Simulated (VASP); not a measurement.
## W2C2S: single point with PBE

The system is W2C2S, a slab with vacuum.

```
W C S
1.0
     2.90650    0.00000    0.00000
    -1.45325    2.51710    0.00000
     0.00000    0.00000   19.25490
W C S
2 2 1
Direct
  0.00000 0.00000 0.31421
  0.00000 0.00000 0.46152
  0.66667 0.33333 0.38786
  0.66667 0.33333 0.53518
  0.66667 0.33333 0.68579
```

```json
{"Program": "VASP 6.6.1", "Task": "single point", "Functional": "PBE", "Potentials or basis": "VASP PAW PBE potentials, release 64 (W_sv, C, S)", "Cutoff": "520 eV", "k mesh": "7 × 7 × 1", "Occupations": "fermi-dirac, width 0.1 eV", "Spin": "no spin polarisation", "Dipole correction": "yes", "Further INCAR settings": "ALGO = Normal; EDIFF = 1e-06; NBANDS = 29; NELMDL = -8"}
```

```json
{"Largest force": "4.741 eV/Å", "Band gap on the k mesh": "zero (bands 21 and 22 overlap by 0.86 eV)"}
```

Forces on the atoms (eV/Å):
```
W    0.000  0.000  0.757
W    0.000  0.000  4.741
C    0.000  0.000 -1.368
C    0.000  0.000 -3.039
S    0.000  0.000 -1.091
```

Levels at points of the mesh, in eV from the Fermi level:
```tsv
k point	band 18	band 19	band 20	band 21	band 22	band 23	band 24	band 25
(0.00, 0.00, 0.00)	-1.09	-0.90	0.29	0.29	0.83	2.41	2.41	2.45
```

Run time: 79 s on 1 thread of Intel Xeon 8481C (shared host), peak memory 0.28 GiB.

Caveat: spin-orbit coupling is left out, which moves the levels of the heavy elements.
